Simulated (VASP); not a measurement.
# HoGe4Bi (F-43m) in VASP: notebook

The runs below take HoGe4Bi through single point, relaxation of cell and atoms, with PBE.

All numbers are computed with VASP 6.6.1; they aren't measurements. Logs are shortened: lines on timing, memory, paths and dates and some standing lists are left out, and cuts for length are marked.

## Step 1: The cell of the first run

Symmetry: F-43m, No. 216, cubic system. The conventional cell has a = 7.907 Å, b = 7.907 Å, c = 7.907 Å, α = 90.00°, β = 90.00°, γ = 90.00°. Ho (site symmetry -43m) has 12 Ge at 3.28 Å and 4 Bi at 3.42 Å within 4.3 Å. Within 3.7 Å of Ge (site symmetry 3m) lie 6 Ge at 2.79 to 2.80 Å and 3 Bi at 3.28 Å and 3 Ho at 3.28 Å. Bi (site symmetry -43m) has 12 Ge at 3.28 Å and 4 Ho at 3.42 Å within 4.3 Å.

The cell was generated, and may not be a known phase.

## Step 2: Single point, PBE

File INCAR:

```
SYSTEM = HoGe4Bi
  ALGO = Normal
  EDIFF = 1E-6
  ENCUT = 500
  GGA = PE
  GGA_COMPAT = .False.
  ISIF = 2
  ISMEAR = 0
  LASPH = .True.
  LCHARG = .False.
  LMAXMIX = 6
  LREAL = .False.
  LWAVE = .False.
  NBANDS = 49
  NELM = 200
  PREC = Accurate
  SIGMA = 0.1
```

File KPOINTS:

```
k-points
0
Gamma
  4 4 4
  0 0 0
```

File POSCAR:

```
HoGe4Bi
1.0
    0.0000000000      3.9534971400      3.9534971400
    3.9534971400      0.0000000000      3.9534971400
    3.9534971400      3.9534971400      0.0000000000
Ho Ge Bi
1 4 1
Direct
    0.2500000000      0.2500000000      0.2500000000
    0.6253180000      0.6253180000      0.6253180000
    0.6253180000      0.6253180000      0.1240460000
    0.6253180000      0.1240460000      0.6253180000
    0.1240460000      0.6253180000      0.6253180000
    0.0000000000      0.0000000000      0.0000000000
```

Potentials or basis: VASP PAW PBE potentials, release 64 (Ho_3, Ge_d, Bi_d), 4f in core.

Run with:

```console
cat potpaw_PBE.64/Ho_3/POTCAR potpaw_PBE.64/Ge_d/POTCAR potpaw_PBE.64/Bi_d/POTCAR > POTCAR
mpirun -np 1 vasp_std > vasp.out
```

OUTCAR:

```text
SYSTEM = HoGe4Bi
   EDIFF = 1E-6
   ENCUT = 500
   GGA = PE
   ISIF = 2
   ISMEAR = 0
   LASPH = .True.
   LREAL = .False.
   NELM = 200
   PREC = Accurate

 ion  position               nearest neighbor table
   1  0.250  0.250  0.250-   4 3.28   5 3.28   3 3.28   3 3.28   5 3.28   2 3.28   2 3.28   5 3.28
                             2 3.28   4 3.28   4 3.28   3 3.28   6 3.42   6 3.42   6 3.42   6 3.42
   2  0.625  0.625  0.625-   3 2.79   4 2.79   5 2.79   3 2.80   4 2.80   5 2.80   6 3.28   6 3.28
                             6 3.28   1 3.28   1 3.28   1 3.28
   3  0.625  0.625  0.124-   2 2.79   4 2.79   5 2.79   2 2.80   4 2.80   5 2.80   6 3.28   6 3.28
                             6 3.28   1 3.28   1 3.28   1 3.28
   4  0.625  0.124  0.625-   2 2.79   3 2.79   5 2.79   3 2.80   2 2.80   5 2.80   6 3.28   6 3.28
                             6 3.28   1 3.28   1 3.28   1 3.28
   5  0.124  0.625  0.625-   2 2.79   3 2.79   4 2.79   2 2.80   3 2.80   4 2.80   6 3.28   6 3.28
                             6 3.28   1 3.28   1 3.28   1 3.28
   6  0.000  0.000  0.000-   3 3.28   3 3.28   4 3.28   2 3.28   3 3.28   5 3.28   2 3.28   4 3.28
                             5 3.28   2 3.28   4 3.28   5 3.28   1 3.42   1 3.42   1 3.42   1 3.42

  LATTYP: Found a face centered cubic cell.
 ALAT       =     7.9069942800

  Lattice vectors:

 A1 = (   0.0000000000,   3.9534971400,   3.9534971400)
 A2 = (   3.9534971400,   0.0000000000,   3.9534971400)
 A3 = (   3.9534971400,   3.9534971400,   0.0000000000)

Analysis of symmetry for initial positions (statically):
=====================================================================
 Subroutine PRICEL returns:
 Original cell was already a primitive cell.

 Routine SETGRP: Setting up the symmetry group for a
 face centered cubic supercell.

 Subroutine GETGRP returns: Found 24 space group operations
 (whereof 24 operations were pure point group operations)
 out of a pool of 48 trial point group operations.

The static configuration has the point symmetry T_d .

Analysis of symmetry for dynamics (positions and initial velocities):
=====================================================================
 Subroutine PRICEL returns:
 Original cell was already a primitive cell.

 Routine SETGRP: Setting up the symmetry group for a
 face centered cubic supercell.

 Subroutine GETGRP returns: Found 24 space group operations
 (whereof 24 operations were pure point group operations)
 out of a pool of 48 trial point group operations.

The dynamic configuration has the point symmetry T_d .

 Subroutine INISYM returns: Found 24 space group operations
 (whereof 24 operations are pure point group operations),
 and found     1 'primitive' translations

----------------------------------------------------------------------------------------

                                     Primitive cell

  volume of cell :     123.5874

  direct lattice vectors                    reciprocal lattice vectors
     0.000000000  3.953497140  3.953497140    -0.126470308  0.126470308  0.126470308
     3.953497140  0.000000000  3.953497140     0.126470308 -0.126470308  0.126470308
     3.953497140  3.953497140  0.000000000     0.126470308  0.126470308 -0.126470308

  length of vectors
     5.591089274  5.591089274  5.591089274     0.219052999  0.219052999  0.219052999

  position of ions in fractional coordinates (direct lattice)
     0.250000000  0.250000000  0.250000000
     0.625318000  0.625318000  0.625318000
     0.625318000  0.625318000  0.124046000
     0.625318000  0.124046000  0.625318000
     0.124046000  0.625318000  0.625318000
     0.000000000  0.000000000  0.000000000

  ion indices of the primitive-cell ions
   primitive index   ion index
                 1           1
                 2           2
                 3           3
                 4           4
                 5           5
                 6           6

----------------------------------------------------------------------------------------

 KPOINTS: k-points

Automatic generation of k-mesh.
 Grid dimensions read from file:
 generate k-points for:    4    4    4

 Generating k-lattice:

  Cartesian coordinates                     Fractional coordinates (reciprocal lattice)
    -0.031617577  0.031617577  0.031617577     0.250000000  0.000000000  0.000000000
     0.031617577 -0.031617577  0.031617577     0.000000000  0.250000000  0.000000000
     0.031617577  0.031617577 -0.031617577     0.000000000  0.000000000  0.250000000

  Length of vectors
     0.054763250  0.054763250  0.054763250

  Shift w.r.t. Gamma in fractional coordinates (k-lattice)
     0.000000000  0.000000000  0.000000000

 Subroutine IBZKPT returns following result:
 ===========================================

 Found      8 irreducible k-points:

 Following reciprocal coordinates:
            Coordinates               Weight
  0.000000  0.000000  0.000000      1.000000
[... 63 lines left out ...]

 number of electron      79.9999957 magnetization

 Free energy of the ion-electron system (eV)
  ---------------------------------------------------
  ext. energy  EPLUGINS =         0.00000000
  ---------------------------------------------------
  free energy    TOTEN  =       -26.52146870 eV

  energy without entropy =      -26.51170700  energy(sigma->0) =      -26.51658785

 E-fermi :   7.3205     XC(G=0): -11.2812

 val. band max:        7.2739150370   @ k =   0.5000   0.5000   0.0000
 cond. band min:       7.4299355768   @ k =   0.5000   0.0000   0.0000
 fundamental gap:      0.1560205398
 Fermi energy:         7.3205341019

 k-point     1 :       0.0000    0.0000    0.0000
  band No.  band energies     occupation
      1     -17.4906      2.00000
      2     -17.4382      2.00000
      3     -17.4382      2.00000
      4     -17.4382      2.00000
      5     -17.4289      2.00000
      6     -17.4289      2.00000
[... 41 lines left out ...]
     48      12.2643      0.00000
     49      12.8611      0.00000

 k-point     2 :       0.2500    0.0000    0.0000
  band No.  band energies     occupation
      1     -17.4762      2.00000
      2     -17.4304      2.00000
      3     -17.4304      2.00000
      4     -17.4294      2.00000
      5     -17.4088      2.00000
      6     -17.4088      2.00000
[... 41 lines left out ...]
     48      11.8051      0.00000
     49      12.3872      0.00000

 k-point     3 :       0.5000    0.0000    0.0000
  band No.  band energies     occupation
      1     -17.4627      2.00000
      2     -17.4271      2.00000
      3     -17.4271      2.00000
      4     -17.4044      2.00000
      5     -17.3602      2.00000
      6     -17.3602      2.00000
[... 41 lines left out ...]
     48      11.5200      0.00000
     49      11.5431      0.00000

 k-point     4 :       0.2500    0.2500    0.0000
  band No.  band energies     occupation
      1     -17.4684      2.00000
      2     -17.4319      2.00000
      3     -17.4232      2.00000
      4     -17.4165      2.00000
      5     -17.4165      2.00000
      6     -17.4016      2.00000
[... 41 lines left out ...]
     48      11.7371      0.00000
     49      12.2173      0.00000

 k-point     5 :       0.5000    0.2500    0.0000
  band No.  band energies     occupation
      1     -17.4470      2.00000
      2     -17.4208      2.00000
      3     -17.4162      2.00000
      4     -17.4048      2.00000
      5     -17.3807      2.00000
      6     -17.3644      2.00000
[... 41 lines left out ...]
     48      11.1162      0.00000
     49      11.5734      0.00000

 k-point     6 :      -0.2500    0.2500    0.0000
  band No.  band energies     occupation
      1     -17.4557      2.00000
      2     -17.4226      2.00000
      3     -17.4215      2.00000
      4     -17.4075      2.00000
      5     -17.3983      2.00000
      6     -17.3750      2.00000
[... 41 lines left out ...]
     48      11.4152      0.00000
     49      11.6994      0.00000

 k-point     7 :       0.5000    0.5000    0.0000
  band No.  band energies     occupation
      1     -17.4343      2.00000
      2     -17.4337      2.00000
      3     -17.3881      2.00000
      4     -17.3861      2.00000
      5     -17.3817      2.00000
      6     -17.3817      2.00000
[... 41 lines left out ...]
     48      11.7588      0.00000
     49      12.3489      0.00000

 k-point     8 :      -0.2500    0.5000    0.2500
  band No.  band energies     occupation
      1     -17.4182      2.00000
      2     -17.4169      2.00000
      3     -17.4149      2.00000
      4     -17.4143      2.00000
      5     -17.3656      2.00000
      6     -17.3642      2.00000
[... 41 lines left out ...]
     48      10.9053      0.00000
     49      11.1687      0.00000

------------------------ aborting loop because EDIFF is reached ----------------------------------------

  FORCE on cell =-STRESS in cart. coord.  units (eV):
  Direction    XX          YY          ZZ          XY          YZ          ZX
  --------------------------------------------------------------------------------------
  -------------------------------------------------------------------------------------
  Total        3.2508066      3.2508066      3.2508066      0.0000000      0.0000000     -0.0000000
  in kB       42.1431931     42.1431931     42.1431931      0.0000000      0.0000000     -0.0000000
  external PRESSURE =      42.1431931 kB  Pullay stress =       0.0000000 kB

 VOLUME and BASIS-vectors are now :
 -----------------------------------------------------------------------------
  energy-cutoff  :      500.00
  volume of cell :      123.59
      direct lattice vectors                 reciprocal lattice vectors
     0.000000000  3.953497140  3.953497140    -0.126470308  0.126470308  0.126470308
     3.953497140  0.000000000  3.953497140     0.126470308 -0.126470308  0.126470308
     3.953497140  3.953497140  0.000000000     0.126470308  0.126470308 -0.126470308

 POSITION                                       TOTAL-FORCE (eV/Angst)
 -----------------------------------------------------------------------------------
      1.97675      1.97675      1.97675        -0.000000     -0.000000     -0.000000
      4.94439      4.94439      4.94439         0.175455      0.175455      0.175455
      2.96261      2.96261      4.94439        -0.175455     -0.175455      0.175455
      2.96261      4.94439      2.96261        -0.175455      0.175455     -0.175455
      4.94439      2.96261      2.96261         0.175455     -0.175455     -0.175455
      0.00000      0.00000      0.00000        -0.000000     -0.000000     -0.000000
 -----------------------------------------------------------------------------------
    total drift:                               -0.000000     -0.000000     -0.000000

  FREE ENERGIE OF THE ION-ELECTRON SYSTEM (eV)
  ---------------------------------------------------
  free  energy   TOTEN  =       -26.5214686956 eV

  energy  without entropy=      -26.5117070011  energy(sigma->0) =      -26.51658785
```

Wall time 97 s (1 thread of Intel Xeon Platinum 8488C (Sapphire Rapids), shared host); peak memory 0.26 GiB.

What came out:

```yaml
Free_energy: -26.5215 eV
Pressure: 4.2 GPa
Largest_force: 0.304 eV/Å
Band_gap_on_the_k_mesh: zero (bands 40 and 41 overlap by 0.65 eV)
```

Forces in eV/Å, atoms in the order of the input:
```
Ho   0.000  0.000  0.000
Ge   0.175  0.175  0.175
Ge  -0.175 -0.175  0.175
Ge  -0.175  0.175 -0.175
Ge   0.175 -0.175 -0.175
Bi   0.000  0.000  0.000
```

Levels at points of the mesh, in eV from the Fermi level:
| k point | band 38 | band 39 | band 40 | band 41 | band 42 | band 43 |
| --- | --- | --- | --- | --- | --- | --- |
| (0.00, 0.00, 0.00) | -2.71 | -2.71 | -0.26 | -0.26 | -0.26 | 2.31 |
| (0.50, 0.00, 0.00) | -1.47 | -0.72 | 0.11 | 0.11 | 0.63 | 2.21 |
| (0.50, 0.50, 0.00) | -1.00 | -0.12 | -0.05 | -0.05 | 0.36 | 0.98 |

Caveat: the cell stands under pressure; spin-orbit coupling is left out, which moves the levels of the heavy elements; the 4f electrons are frozen in the core, so they carry no moment and show no levels.

## Step 3: Single point, PBE

This run uses another cell than the first one, of 21.74 Å³/atom.

File INCAR:

```
PREC     = Accurate       # precision mode
ENCUT    = 500            # plane-wave cutoff, eV
EDIFF    = 1E-6           # SCF threshold, eV
ISMEAR   = 0              # smearing method
SIGMA    = 0.1            # smearing width, eV
LREAL    = F              # projectors in reciprocal space
LASPH    = T              # aspherical terms in the spheres
NELM     = 200            # most SCF steps
ALGO     = Normal         # electronic algorithm
ISIF     = 2              # what is computed and relaxed
LWAVE    = F              # write WAVECAR
LCHARG   = F              # write CHGCAR
GGA      = PE             # functional
NBANDS   = 49             # bands
GGA_COMPAT= F            
LMAXMIX  = 6              # l up to which the mixer works
```

File KPOINTS:

```
Automatic mesh
0
Gamma
  8 8 8
```

File POSCAR:

```
HoGe4Bi
1.0
    0.0000000000      4.0249956592      4.0249956592
    4.0249956592      0.0000000000      4.0249956592
    4.0249956592      4.0249956592      0.0000000000
Ho Ge Bi
1 4 1
Direct
    0.2500000000      0.2500000000      0.2500000000
    0.6252262178      0.6252262178      0.6252262178
    0.6252262178      0.6252262178      0.1243213467
    0.6252262178      0.1243213467      0.6252262178
    0.1243213467      0.6252262178      0.6252262178
    0.0000000000      0.0000000000      0.0000000000
```

Potentials or basis: VASP PAW PBE potentials, release 64 (Ho_3, Ge_d, Bi_d), 4f in core.

Run with:

```console
cat potpaw_PBE.64/Ho_3/POTCAR potpaw_PBE.64/Ge_d/POTCAR potpaw_PBE.64/Bi_d/POTCAR > POTCAR
mpirun -np 1 vasp_std > vasp.out
```

Run time: 4 min. Hardware: 1 thread of Intel Xeon Platinum 8488C (Sapphire Rapids), shared host; peak memory 0.35 GiB.

It converged, with:

- Free energy: -26.9201 eV
- Pressure: 0.3 GPa
- Band gap on the k mesh: zero (bands 40 and 41 overlap by 1.04 eV)

Levels at points of the mesh, in eV from the Fermi level:
```
           k point  band 38  band 39  band 40  band 41  band 42  band 43
(0.00, 0.00, 0.00)    -2.48    -2.48    -0.21    -0.21    -0.21     2.12
(0.50, 0.00, 0.00)    -1.32    -0.67     0.14     0.14     0.59     2.11
(0.50, 0.50, 0.00)    -0.84    -0.07     0.01     0.01     0.46     0.96
```

Caveat: spin-orbit coupling is left out, which moves the levels of the heavy elements; the 4f electrons are frozen in the core, so they carry no moment and show no levels. Spin polarisation is off, so any magnetic state and its effect on volume and gap are missing.

## Step 4: Relaxation of cell and atoms, PBE

File INCAR:

```
SYSTEM = HoGe4Bi
PREC = Accurate ; ENCUT = 500
EDIFF = 1E-7 ; ISMEAR = 0
SIGMA = 0.1 ; LREAL = .False.
LASPH = .True. ; NELM = 200
ALGO = Normal ; ISIF = 3
LWAVE = .False. ; LCHARG = .False.
GGA = PE ; IBRION = 2
NSW = 100 ; EDIFFG = -0.01
GGA_COMPAT = .False. ; NELMIN = 4
LMAXMIX = 6
```

File KPOINTS:

```
regular mesh
0
Gamma
  8 8 8
  0 0 0
```

File POSCAR:

```
HoGe4Bi
1.0
    0.0000000000      3.9534971400      3.9534971400
    3.9534971400      0.0000000000      3.9534971400
    3.9534971400      3.9534971400      0.0000000000
Ho Ge Bi
1 4 1
Direct
    0.2500000000      0.2500000000      0.2500000000
    0.6253180000      0.6253180000      0.6253180000
    0.6253180000      0.6253180000      0.1240460000
    0.6253180000      0.1240460000      0.6253180000
    0.1240460000      0.6253180000      0.6253180000
    0.0000000000      0.0000000000      0.0000000000
```

Run with:

```console
cat potpaw_PBE.64/Ho_3/POTCAR potpaw_PBE.64/Ge_d/POTCAR potpaw_PBE.64/Bi_d/POTCAR > POTCAR
mpirun -np 1 vasp_std > vasp.out
```

Run time: 12 min. Hardware: 1 thread of Intel Xeon Platinum 8488C (Sapphire Rapids), shared host; peak memory 0.36 GiB.

It converged, with:

* Free energy: -26.9154 eV
* Relaxed volume: 21.80 Å³/atom
* Relaxed cell: a = 5.697 Å, b = 5.697 Å, c = 5.697 Å, α = 60.00°, β = 60.00°, γ = 60.00°
* Space group after relaxing (to 0.1 Å): F-43m (No. 216)
* Energy gained by relaxing: 15.2 meV/atom
* Ionic steps: 5
* Pressure after relaxing: 0.0 GPa
* Largest force after relaxing: 0.008 eV/Å
* Band gap on the k mesh: zero (bands 40 and 41 overlap by 1.03 eV)

Forces in eV/Å, atoms in the order of the input:
```
Ho   0.000  0.000  0.000
Ge  -0.005 -0.005 -0.005
Ge   0.005  0.005 -0.005
Ge   0.005 -0.005  0.005
Ge  -0.005  0.005  0.005
Bi   0.000  0.000  0.000
```

Step by step:
| step | energy change (eV) | largest force (eV/Å) | pressure (GPa) | volume (Å³) |
| --- | --- | --- | --- | --- |
| 1 | 0.0000 | 0.0078 | 4.26 | 123.59 |
| 2 | -0.0785 | 0.0195 | -1.36 | 133.66 |
| 3 | -0.0910 | 0.0115 | 0.01 | 130.78 |
| 4 | -0.0910 | 0.0120 | -0.06 | 130.92 |
| 5 | -0.0910 | 0.0081 | 0.01 | 130.77 |

Final structure:
```
Ho Ge Bi
1.0
     0.00000    4.02867    4.02867
     4.02867    0.00000    4.02867
     4.02867    4.02867    0.00000
Ho Ge Bi
1 4 1
Direct
  0.25000 0.25000 0.25000
  0.62530 0.62530 0.62530
  0.62530 0.62530 0.12410
  0.62530 0.12410 0.62530
  0.12410 0.62530 0.62530
  0.00000 0.00000 0.00000
```

Levels at points of the mesh, in eV from the Fermi level:
```tsv
k point	band 37	band 38	band 39	band 40	band 41	band 42	band 43	band 44
(0.00, 0.00, 0.00)	-4.30	-2.47	-2.47	-0.21	-0.21	-0.21	2.11	3.80
(0.50, 0.00, 0.00)	-1.31	-1.31	-0.67	0.13	0.13	0.60	2.10	2.36
(0.50, 0.50, 0.00)	-1.37	-0.84	-0.07	0.01	0.01	0.47	0.95	1.09
```

Caveat: spin-orbit coupling is left out, which moves the levels of the heavy elements; the 4f electrons are frozen in the core, so they carry no moment and show no levels. Spin polarisation is off, so any magnetic state and its effect on volume and gap are missing.

## Step 5: The runs side by side

| task | cell | k mesh | gap on the mesh (eV) | pressure (GPa) | largest force (eV/Å) |
| --- | --- | --- | --- | --- | --- |
| single point | a = 5.591 Å, angles 60.0°, 6 atoms, atomic positions A | 4 × 4 × 4 | none | 4.2 | 0.30 |
| single point | a = 5.692 Å, angles 60.0°, 6 atoms, atomic positions B | 8 × 8 × 8 | none | 0.3 | - |
| relaxation of cell and atoms | relaxed from a = 5.591 Å, angles 60.0°, 6 atoms, atomic positions A | 8 × 8 × 8 | none | 0.0 | 0.01 |

Alike in all rows: level PBE; potentials or basis VASP PAW PBE potentials, release 64 (Ho_3, Ge_d, Bi_d), 4f in core; no spin polarisation; cutoff (eV) 500; smearing gaussian 0.1 eV.

Caveats: spin-orbit coupling is left out, which moves the levels of the heavy elements; the 4f electrons are frozen in the core, so they carry no moment and show no levels; the cell stands under pressure (at least some runs).

Total energies depend on the potentials used, so only differences within one code and one set of settings carry meaning.

The gap in the log of VASP goes by the Fermi energy; the results here count the filled bands.